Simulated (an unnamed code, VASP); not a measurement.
SnO in VASP and in the unnamed code

INCAR

```
SYSTEM = SnO
PREC = Accurate
ENCUT = 520
EDIFF = 1E-7
ISMEAR = 0
SIGMA = 0.05
LREAL = .FALSE.
LASPH = .TRUE.
NELM = 80
ALGO = Normal
ISIF = 2
LWAVE = .FALSE.
LCHARG = .TRUE.
LDIPOL = .TRUE.
IDIPOL = 3
DIPOL = 0.5 0.5 0.428
GGA = PE
IVDW = 12
LELF = .TRUE.
LVHAR = .TRUE.
LVACPOTAV = .TRUE.
NBANDS = 50
```

The input KPOINTS:

```
regular mesh
0
G
  7 7 1
  0 0 0
```

File POSCAR:

```
SnO
1.0
    3.8201526160      0.0002954389      0.0000000000
   -0.0003145156      3.8201526145      0.0000000000
    0.0000000000      0.0000000000     22.2260756252
Sn O
4 4
Direct
    0.9999453016      0.9999453016      0.2024648920
    0.4999453016      0.4999453016      0.3087831576
    0.8749453016      0.8749453016      0.5472418081
    0.3749453016      0.3749453016      0.6535600738
    0.9999461184      0.4999461184      0.2556240248
    0.4999461184      0.9999461184      0.2556240248
    0.8749461184      0.3749461184      0.6004009409
    0.3749461184      0.8749461184      0.6004009409
```

Input for the unnamed code:

```yaml
crystal:
  lattice:
    - [3.820152616, 0.0002954389, 0.0]
    - [-0.0003145156, 3.8201526145, 0.0]
    - [0.0, 0.0, 22.2260756252]
  atoms:
    - { symbol: Sn, position: [0.9999453016, 0.9999453016, 0.202464892] }
    - { symbol: O, position: [0.9999461184, 0.4999461184, 0.2556240248] }
    - { symbol: O, position: [0.4999461184, 0.9999461184, 0.2556240248] }
    - { symbol: Sn, position: [0.4999453016, 0.4999453016, 0.3087831576] }
    - { symbol: Sn, position: [0.8749453016, 0.8749453016, 0.5472418081] }
    - { symbol: O, position: [0.8749461184, 0.3749461184, 0.6004009409] }
    - { symbol: O, position: [0.3749461184, 0.8749461184, 0.6004009409] }
    - { symbol: Sn, position: [0.3749453016, 0.3749453016, 0.6535600738] }
basis:
  ecutwfc: 420
kpoints:
  mp_grid: { grid: [7, 7, 1] }
hamiltonian:
  xc: pbe
  pseudopotentials: { kind: paw, paw: { folder: soft_1 } }
  dispersion: d3bj
scf:
  occupations: { method: gaussian, width: 0.05 }
output:
  forces: true
  eigenvalues: true
  write_density: true
  write_potential: true
  elf: true
  volumetric_format: npy
efield:
  axis: 3
  dipole_correction: true
  ramp_width: 0.04
```

Alike in both runs: task single point; functional PBE; dispersion D3(BJ); k mesh 7 × 7 × 1; occupations gaussian, width 0.05 eV; no spin polarisation.

|  | VASP | unnamed code |
| --- | --- | --- |
| version | VASP 6.6.1 | unnamed code |
| potentials or method | VASP PAW PBE potentials, release 64 (Sn_d, O) | scalar-relativistic, plane waves, PAW |
| plane-wave cutoff (eV) | 520 | 420 |
| valence electrons in the cell | 80 | 80 |

The unnamed code gave:

| Property | Result |
| --- | --- |
| gap on the k mesh at the Fermi level (eV) | 2.80 |
| least direct gap on the mesh (eV) | 2.83 |
| rms of the force components (eV/Å) | 0.012 |

Problem. Which values does VASP return?

Solution. gap on the k mesh at the Fermi level (eV): 2.76; least direct gap on the mesh (eV): 2.79; rms of the force components (eV/Å): 0.048.

The unnamed code's warnings: xc potential rough in thin density.

Cost of the runs:

- unnamed code: 34 s of wall time on 2 threads of an Arm Neoverse N1, started by `dft run input.yaml --threads 2 --pin off --max-ram 6144MiB --backend cpu --events-out ev --progress --plain --runs-dir out`.

Each run was timed once on a shared host, so it is rough. A run may also have computed things that aren't shown. The unnamed code was a development build.
